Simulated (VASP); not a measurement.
# La2Ta in VASP: notebook, part 2 of 2

VASP 6.6.1. Earlier steps stand in the parts before.

## (5) Single point, PBE

Contents of INCAR:

```
SYSTEM = La2Ta
  ALGO = Fast
  EDIFF = 1E-7
  ENCUT = 520
  GGA = PE
  ISIF = 2
  ISMEAR = 0
  LASPH = .TRUE.
  LCHARG = .TRUE.
  LELF = .TRUE.
  LREAL = .FALSE.
  LVHAR = .TRUE.
  LWAVE = .FALSE.
  NBANDS = 42
  NELM = 100
  PREC = Accurate
  SIGMA = 0.2
```

Contents of KPOINTS:

```
k-points
0
G
  6 4 4
  0 0 0
```

Contents of POSCAR:

```
La2Ta
1.0
    0.0000000000      0.0000000000     -3.3979029117
    2.6781230841     -4.6386452506      0.0000000000
   -8.0343692523     -4.6386452506      0.0000000000
La Ta
4 2
Direct
    0.5000000000      1.0000000000      1.0000000000
    0.5000000000      0.5000000000      0.5000000000
    0.0000000000      0.5000000000      0.8333333333
    0.0000000000      0.0000000000      0.3333333333
    0.5000000000      0.0000000000      0.6666666667
    0.5000000000      0.5000000000      0.1666666667
```

Command:

```bash
$ cat potpaw_PBE.64/La/POTCAR potpaw_PBE.64/Ta_pv/POTCAR > POTCAR
$ mpirun -np 1 vasp_std > vasp.out
```

It took 15 min on 1 thread of Intel Xeon Platinum 8488C (Sapphire Rapids), shared host; peak memory 0.43 GiB.

Results (log left out):

```yaml
Free_energy: -40.1211 eV
Pressure: 0.2 GPa
Largest_force: 0.051 eV/Å
Band_gap_on_the_k_mesh: zero (bands 33 and 34 overlap by 0.98 eV)
```

Forces in eV/Å, atoms in the order of the input:
```
La   0.014  0.008  0.000
La   0.014  0.008  0.000
La   0.030  0.017  0.000
La   0.030  0.017  0.000
Ta  -0.044 -0.025  0.000
Ta  -0.044 -0.025  0.000
```

Stress tensor (GPa, compression positive):
```
 0.24 -0.15  0.00
-0.15  0.41  0.00
 0.00  0.00 -0.18
```

Levels at points of the mesh, in eV from the Fermi level:
| k point | band 31 | band 32 | band 33 | band 34 | band 35 | band 36 |
| --- | --- | --- | --- | --- | --- | --- |
| (0.00, 0.00, 0.00) | -0.27 | -0.27 | 0.00 | 0.18 | 0.71 | 0.71 |
| (0.50, 0.00, 0.00) | -1.35 | -0.64 | -0.36 | -0.13 | 0.62 | 1.28 |
| (0.00, 0.50, 0.00) | -0.17 | -0.17 | 0.25 | 0.25 | 0.70 | 0.70 |
| (0.50, 0.50, 0.00) | -0.47 | -0.47 | -0.40 | -0.40 | 0.06 | 0.06 |
| (0.00, 0.00, 0.50) | -0.35 | -0.35 | 0.58 | 0.58 | 0.66 | 0.66 |
| (0.50, 0.00, 0.50) | -0.75 | -0.75 | -0.12 | -0.12 | 1.15 | 1.15 |
| (0.00, 0.50, 0.50) | -0.54 | -0.54 | -0.34 | -0.34 | 0.18 | 0.18 |
| (0.50, 0.50, 0.50) | -0.64 | -0.64 | -0.12 | -0.12 | 0.62 | 0.62 |

Caveat: spin-orbit coupling is left out, which moves the levels of the heavy elements.

## (6) Single point, PBE

Contents of INCAR:

```
PREC = Accurate
ENCUT = 520
EDIFF = 1E-6
ISMEAR = 0
SIGMA = 0.2
LREAL = False
LASPH = True
NELM = 60
ALGO = Fast
ISIF = 2
LWAVE = False
LCHARG = False
GGA = PE
NBANDS = 42
```

Contents of KPOINTS:

```
regular mesh
0
Gamma
  6 4 4
```

Contents of POSCAR:

```
La2Ta
1.0
   -0.0034335279      0.0008046996     -3.3717007822
    2.6842149856     -4.6852135903      0.0036853305
   -8.0141074614     -4.6630590987     -0.0062427180
La Ta
4 2
Direct
    0.4987000094      1.0000073090      0.9991791847
    0.4986337109      0.4988818072      0.4995240517
    0.0000138203      0.5012564991      0.8327696746
   -0.0007933617     -0.0000410877      0.3327567566
    0.5022477763     -0.0000097321      0.6677122622
    0.5011980447      0.4999052046      0.1680580700
```

Potentials or basis: VASP PAW PBE potentials, release 64 (La, Ta_pv).

Command:

```bash
$ cat potpaw_PBE.64/La/POTCAR potpaw_PBE.64/Ta_pv/POTCAR > POTCAR
$ mpirun -np 1 vasp_std > vasp.out
```

OUTCAR:

```text
PREC = Accurate
   ENCUT = 520
   EDIFF = 1E-6
   ISMEAR = 0
   LREAL = False
   LASPH = True
   NELM = 60
   ISIF = 2
   GGA = PE

 ion  position               nearest neighbor table
   1  0.499  0.000  0.999-   5 3.07   6 3.11   6 3.13   4 3.52   4 3.53   3 3.53   3 3.54   3 3.54
                             3 3.54
   2  0.499  0.499  0.500-   6 3.07   5 3.10   5 3.13   3 3.52   3 3.52   4 3.53   4 3.54   4 3.54
                             4 3.54
   3  0.000  0.501  0.833-   2 3.52   5 3.52   5 3.52   2 3.52   6 3.53   1 3.53   1 3.54   1 3.54
                             6 3.54   5 3.54   1 3.54   5 3.55
   4  0.999  1.000  0.333-   1 3.52   6 3.52   6 3.52   1 3.53   5 3.53   2 3.53   6 3.53   2 3.54
                             2 3.54   5 3.54   6 3.54   2 3.54
   5  0.502  1.000  0.668-   1 3.07   2 3.10   2 3.13   3 3.52   3 3.52   4 3.53   3 3.54   4 3.54
                             3 3.55
   6  0.501  0.500  0.168-   2 3.07   1 3.11   1 3.13   4 3.52   4 3.52   3 3.53   4 3.53   3 3.54
                             4 3.54

  LATTYP: Found a triclinic cell.
 ALAT       =     5.3996527719
 B/A-ratio  =     2.6447438453
 C/A-ratio  =     0.6244295270
 COS(alpha) =     0.0001248554
 COS(beta)  =     0.0013958209
 COS(gamma) =     0.7605719020

  Lattice vectors:

 A1 = (  -2.6842149856,   4.6852135903,  -0.0036853305)
 A2 = (   2.6456774902,  14.0334862793,  -0.0011279430)
 A3 = (  -0.0034335279,   0.0008046996,  -3.3717007822)

Analysis of symmetry for initial positions (statically):
=====================================================================
 Subroutine PRICEL returns:
 Original cell was already a primitive cell.

 Routine SETGRP: Setting up the symmetry group for a
 triclinic supercell.

 Subroutine GETGRP returns: Found  1 space group operations
 (whereof  1 operations were pure point group operations)
 out of a pool of  2 trial point group operations.

The static configuration has the point symmetry C_1 .

Analysis of symmetry for dynamics (positions and initial velocities):
=====================================================================
[... 139 lines left out ...]
  volume/ion in A,a.u.               =      28.13       189.86
  Fermi-wavevector in a.u.,A,eV,Ry     =   1.197099  2.262189 19.497778  1.433046
  Thomas-Fermi vector in A             =   2.333023
   LORBIT       =      0    0 simple, 1 ext, 2 COOP (PROOUT), +10 PAW based schemes
   GGA     = PE    functional components
   LHFCALC =     F    Hartree Fock is set to
   AEXX    =    0.0000 exact exchange contribution
   IVDW    =     0    specifies the selected vdW correction
   LEPSILON=     F    determine dielectric tensor
   LRPA    =     F    only Hartree local field effects (RPA)
 non-spin polarized calculation
 RMM-DIIS sequential band-by-band and
 Gauss-broadening in eV      SIGMA  =   0.20
  energy-cutoff  :      520.00
  volume of cell :      168.80
 maximum number of plane-waves:      4578
 NGX is ok and might be reduce to    28

 number of electron      66.0000004 magnetization

 Free energy of the ion-electron system (eV)
  ---------------------------------------------------
  ext. energy  EPLUGINS =         0.00000000
  ---------------------------------------------------
  free energy    TOTEN  =       -40.12425398 eV

  energy without entropy =      -39.94501053  energy(sigma->0) =      -40.03463226

 E-fermi :   8.1829     XC(G=0): -10.6371

 val. band max:        8.1738508328   @ k =   0.3333   0.5000  -0.0000
 cond. band min:       8.1848044344   @ k =  -0.0000  -0.0000   0.2500
 fundamental gap:      0.0109536016
 Fermi energy:         8.1828509438

 k-point     1 :       0.0000    0.0000    0.0000
  band No.  band energies     occupation
      1     -26.2581      2.00000
      2     -26.2385      2.00000
      3     -26.2371      2.00000
      4     -26.2361      2.00000
      5     -26.1534      2.00000
      6     -26.1523      2.00000
[... 1069 lines left out ...]
     41       9.8456      0.00000
     42      10.2842      0.00000

 [... further k-points ...]
[... 5 lines left out ...]
  --------------------------------------------------------------------------------------
  -------------------------------------------------------------------------------------
  Total        0.1203628     -0.0400813      0.0515587     -0.0646252      0.0070914     -0.0305606
  in kB        1.1424171     -0.3804299      0.4893663     -0.6133863      0.0673079     -0.2900648
  external PRESSURE =       0.4171178 kB  Pullay stress =       0.0000000 kB

 VOLUME and BASIS-vectors are now :
 -----------------------------------------------------------------------------
  energy-cutoff  :      520.00
  volume of cell :      168.80
      direct lattice vectors                 reciprocal lattice vectors
    -0.003433528  0.000804700 -3.371700782     0.000275076 -0.000075697 -0.296586521
     2.684214986 -4.685213590  0.003685330     0.093141231 -0.160075819 -0.000133053
    -8.014107461 -4.663059099 -0.006242718    -0.093583703 -0.053615160  0.000082504

 POSITION                                       TOTAL-FORCE (eV/Angst)
 -----------------------------------------------------------------------------------
     -8.00922     -4.65886     -1.68770        -0.008010     -0.009308     -0.004330
     -2.66585     -4.66628     -1.68252         0.006686     -0.007186     -0.004144
     -5.32843     -6.23175     -0.00340        -0.004159      0.008079      0.000352
      0.01393     -6.23588     -3.36742         0.003855      0.004356     -0.004113
     -2.66865     -7.79835     -1.69391        -0.005894      0.000284      0.006653
     -0.00670     -3.12542     -1.68910         0.007523      0.003774      0.005583
 -----------------------------------------------------------------------------------
    total drift:                                0.001451      0.000104      0.000501

  FREE ENERGIE OF THE ION-ELECTRON SYSTEM (eV)
  ---------------------------------------------------
  free  energy   TOTEN  =       -40.1242539809 eV

  energy  without entropy=      -39.9450105294  energy(sigma->0) =      -40.03463226
```

Wall time 21 min (1 thread of Intel Xeon Platinum 8488C (Sapphire Rapids), shared host); peak memory 0.5 GiB.

What came out:

```
Free energy            : -40.1243 eV
Pressure               : 0.0 GPa
Largest force          : 0.013 eV/Å
Band gap on the k mesh : zero (bands 33 and 34 overlap by 0.92 eV)
```

Forces in eV/Å, atoms in the order of the input:
```
La  -0.008 -0.009 -0.004
La   0.007 -0.007 -0.004
La  -0.004  0.008  0.000
La   0.004  0.004 -0.004
Ta  -0.006  0.000  0.007
Ta   0.008  0.004  0.006
```

Stress tensor (GPa, compression positive):
```
 0.11 -0.06 -0.03
-0.06 -0.04  0.01
-0.03  0.01  0.05
```

Caveat: spin-orbit coupling is left out, which moves the levels of the heavy elements.

## (7) Overview

| task | cell | k mesh | cutoff (eV) | smearing | gap on the mesh (eV) | pressure (GPa) | largest force (eV/Å) |
| --- | --- | --- | --- | --- | --- | --- | --- |
| single point | a = 5.406, b = 5.406, c = 3.308 Å, angles 90.0, 90.0, 120.0°, 3 atoms, atomic positions A | 4 × 4 × 6 | 520 | gaussian 0.2 eV | none | 0.2 | - |
| relaxation of cell and atoms | relaxed from a = 5.406, b = 5.406, c = 3.308 Å, angles 90.0, 90.0, 120.0°, 3 atoms, atomic positions A | 4 × 4 × 6 | 600 | gaussian 0.2 eV | none | 0.0 | - |
| single point | a = 5.356, b = 5.356, c = 3.398 Å, angles 90.0, 90.0, 120.0°, 3 atoms, atomic positions A | 12 × 12 × 10 | 520 | gaussian 0.1 eV | none | 0.0 | - |
| single point | a = 3.398, b = 5.356, c = 9.277 Å, 6 atoms, atomic positions B | 6 × 4 × 4 | 520 | gaussian 0.2 eV | none | 0.2 | 0.05 |
| single point | a = 3.372, b = 5.400, c = 9.272 Å, angles 89.6, 89.9, 90.1°, 6 atoms, atomic positions C | 6 × 4 × 4 | 520 | gaussian 0.2 eV | none | 0.0 | 0.01 |

Alike in all rows: level PBE; potentials or basis VASP PAW PBE potentials, release 64 (La, Ta_pv); no spin polarisation.

Caveats: spin-orbit coupling is left out, which moves the levels of the heavy elements.

Total energies depend on the potentials used, so only differences within one code and one set of settings carry meaning.

The gap in the log of VASP goes by the Fermi energy; the results here count the filled bands.